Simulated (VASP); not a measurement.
Runs of VASP 6.6.1 on SiO2. The typed cell holds 6 atoms: a = 5.074 Å, b = 4.994 Å, c = 5.042 Å, α = 122.96°, β = 123.41°, γ = 83.94°. 

| k mesh | gap on the mesh (eV) | pressure (GPa) | largest force (eV/Å) |
| --- | --- | --- | --- |
| 6 × 6 × 6 | 5.65 | 11.6 | 8.28 |
| 2 × 2 × 2 | 5.65 | (a) | 8.28 |
| 4 × 4 × 4 | 5.65 | 11.6 | 8.28 |
| 2 × 2 × 4 | 5.65 | 11.6 | 8.28 |
| 1 × 1 × 1 | - | 12.6 | 8.02 |
| 6 × 6 × 8 | 5.65 | 11.6 | 8.28 |
| 4 × 4 × 6 | 5.65 | 11.6 | 8.28 |

Alike in all rows: task single point; level PBE; potentials or basis VASP PAW PBE potentials, release 64 (Si, O); no spin polarisation; cell as given; cutoff (eV) 520; smearing gaussian 0.02 eV.

Question: Fill in the values left out.

Answer: (a) 11.5.

Caveats: some runs use coarse meshes; forces of over 1 eV/Å act on the atoms, so gaps and moduli don't describe the material at rest; the stress differs along the axes, from 9 to 14 GPa (at least some runs).

A k mesh can miss the band edges.

Timing: 7 timed runs behind this (PBE single point; inputs of 6 atoms) needed 18 s to 6.5 min of wall time each (median 3.2 min), on one MPI rank of Intel Xeon 8259CL. Launch command of the longest: `mpirun -np 1 vasp_std > vasp.out`. The hosts were shared with other jobs.
